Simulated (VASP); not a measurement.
Write the native input for VASP 6.6.1 that does the following.

* Task: single point
* Functional: PBEsol
* Potentials or basis: VASP PAW PBE potentials, release 64 (Cm, Te)
* Cutoff: 520 eV
* k mesh: 8 × 8 × 4
* Occupations: gaussian, width 0.05 eV
* Spin: collinear spin
* Starting moments: [7.18, 0.0, 0.0] μB
* Dipole correction: no
* Further INCAR settings: ALGO = Normal; EDIFF = 1e-06; NBANDS = 26

The structure of CmTe2 lies in POSCAR:

```
CmTe2
1.0
    4.2703406043      0.0000000000      0.0000000000
   -2.1351703022      3.6982234462      0.0000000000
    0.0000000000      0.0000000000      9.4133176407
Cm Te
1 2
Direct
    0.0000000000      0.0000000000      0.0000000000
    0.3333333333      0.6666666667      0.1863307253
    0.6666666667      0.3333333333      0.8136692747
```

One way to write it, as run:

INCAR

```
PREC = Accurate ; ENCUT = 520
EDIFF = 1E-6 ; ISMEAR = 0
SIGMA = 0.05 ; LREAL = False
LASPH = True ; NELM = 150
ALGO = Normal ; ISIF = 2
LWAVE = False ; LCHARG = False
ISPIN = 2 ; MAGMOM = 7.18 0 0
LORBIT = 11 ; LMAXMIX = 6
GGA = PS ; NBANDS = 26
```

KPOINTS

```
regular mesh
0
Gamma
  8 8 4
```

Potentials or basis: VASP PAW PBE potentials, release 64 (Cm, Te).

Run with:

```sh
$ cat potpaw_PBE.64/Cm/POTCAR potpaw_PBE.64/Te/POTCAR > POTCAR
$ mpirun -np 1 vasp_std > vasp.out
```

It gave:

- Pressure: -0.2 GPa
- Largest force: 0.027 eV/Å
- Band gap on the k mesh: zero (filled and empty bands overlap)
- Net moment: 6.00 μB per cell
- Site moments: Cm +6.52; Te -0.24 μB
- Valence electrons inside the program's atomic spheres: Cm 16.18; Te 3.42

Caveat: the magnetic or orbital state may not be the lowest; the PAW data sets were made with another functional, which shifts forces and pressure a little; spin-orbit coupling is left out, which moves the levels of the heavy elements.

Wall time 5.6 min on 1 thread of Intel(R) Xeon(R) 6975P-C (Granite Rapids) (shared host), peak memory 0.46 GiB.
